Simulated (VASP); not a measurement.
A run of VASP 6.6.1:

File INCAR:

```
PREC = Accurate
ENCUT = 500
EDIFF = 1E-6
ISMEAR = 0
SIGMA = 0.2
LREAL = F
LASPH = T
NELM = 120
ALGO = Normal
ISIF = 2
LWAVE = F
LCHARG = F
GGA = PE
NBANDS = 31
GGA_COMPAT = F
```

File KPOINTS:

```
regular mesh
0
Gamma
  4 4 4
```

The input POSCAR:

```
AlGaBi2
1.0
    4.5130459428      0.0000000000      0.0000000000
    0.0000000000      4.5130459428      0.0000000000
    0.0000000000      0.0000000000      6.3353472019
Al Bi Ga
1 2 1
Direct
    0.0000000000      0.0000000000      0.0000000000
    0.0000000000      0.5000000000      0.2504188114
    0.5000000000      0.0000000000      0.7495811886
    0.5000000000      0.5000000000      0.5000000000
```

Potentials or basis: VASP PAW PBE potentials, release 64 (Al, Bi_d, Ga_d).

Launch:

```bash
$ cat potpaw_PBE.64/Al/POTCAR potpaw_PBE.64/Bi_d/POTCAR potpaw_PBE.64/Ga_d/POTCAR > POTCAR
$ mpirun -np 1 vasp_std > vasp.out
```

Hardware: 1 thread of Intel Xeon 8481C (shared host).

**Question.** Estimate the wall time of this run.

**Answer.** It took 63 s on 1 thread of Intel Xeon 8481C, on a shared host, peak memory 0.27 GiB. Counts: scf iterations 13, k points 18.
